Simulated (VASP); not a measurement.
Here is a VASP 6.6.1 calculation.

Contents of INCAR:

```
PREC = Accurate
ENCUT = 500
EDIFF = 1E-6
ISMEAR = 0
SIGMA = 0.01
LREAL = F
LASPH = T
NELM = 120
ALGO = Normal
ISIF = 2
LWAVE = F
LCHARG = F
GGA = CA
NBANDS = 17
GGA_COMPAT = F
```

Contents of KPOINTS:

```
regular mesh
0
Gamma
  10 10 10
```

Contents of POSCAR:

```
SnTe
1.0
    0.0000000000      3.1177614834      3.1177614834
    3.1177614834      0.0000000000      3.1177614834
    3.1177614834      3.1177614834      0.0000000000
Sn Te
1 1
Direct
    0.0000000000      0.0000000000      0.0000000000
    0.5000000000      0.5000000000      0.5000000000
```

Potentials or basis: VASP PAW LDA potentials, release 64 (Sn_d, Te).

Command:

```sh
$ cat potpaw_LDA.64/Sn_d/POTCAR potpaw_LDA.64/Te/POTCAR > POTCAR
$ mpirun -np 1 vasp_std > vasp.out
```

Task: Estimate the band gap on the k mesh.

Result: 0.21 eV.

Task: What does it give for the pressure?

Result: 0.0 GPa.

Caveat: semilocal functionals underestimate gaps, and a narrow one can read as zero; spin-orbit coupling is left out, which moves the levels of the heavy elements. A k mesh can miss the band edges.

Timing: the LDA single point behind this (2 atoms in its input) needed 19 s of wall time on one MPI rank of Intel Xeon 8481C. The host was shared, so the time is rough.
